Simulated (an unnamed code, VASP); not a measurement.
AlAs in VASP and in the unnamed code

```
Al As
1.0
     4.03816    0.00000    0.00000
    -2.01908    3.49715    0.00000
     0.00000    0.00000   18.41728
Al As
2 2
Direct
  0.33333 0.66667 0.26924
  0.00000 0.00000 0.51513
  0.66667 0.33333 0.24434
  0.33333 0.66667 0.49023
```

Alike in both runs: task single point; functional PBE; dispersion D3(BJ); k mesh 9 × 9 × 1; occupations gaussian, width 0.05 eV; no spin polarisation.

```csv
,VASP,unnamed code
version,VASP 6.6.1,unnamed code
potentials or method,"VASP PAW PBE potentials, release 64 (Al, As), cutoff 400 eV","scalar-relativistic, plane waves, PAW"
valence electrons in the cell,16,36
```

```csv
,VASP,unnamed code,unnamed code less VASP
gap on the k mesh at the Fermi level (eV),0.83,0.83,+0.002
least direct gap on the mesh (eV),1.13,1.14,+0.009
rms of the force components (eV/Å),0.067,0.064,-0.0022
```

VASP's potentials hold 16 valence electrons a cell and the unnamed code's 36, so a difference there can come from the potentials and not from the codes. The unnamed code's warnings: xc potential rough in thin density.

Run times:

|  | VASP | unnamed code |
| --- | --- | --- |
| wall time | not given | 9.9 s |
| run on | 1 core | 1 thread |
| processor | Intel Xeon 6975P-C (Granite Rapids) | Arm Neoverse V2 |
| launch command | `mpirun -np 1 vasp_std > vasp.out` | `dft run input.yaml --threads 1 --pin off --max-ram 3072MiB --backend cpu --events-out ev --progress --plain --runs-dir out` |

Each run was timed once on a shared host, so it is rough. A run may also have computed things that aren't shown. The unnamed code was a development build. These times show the scale of the cost.
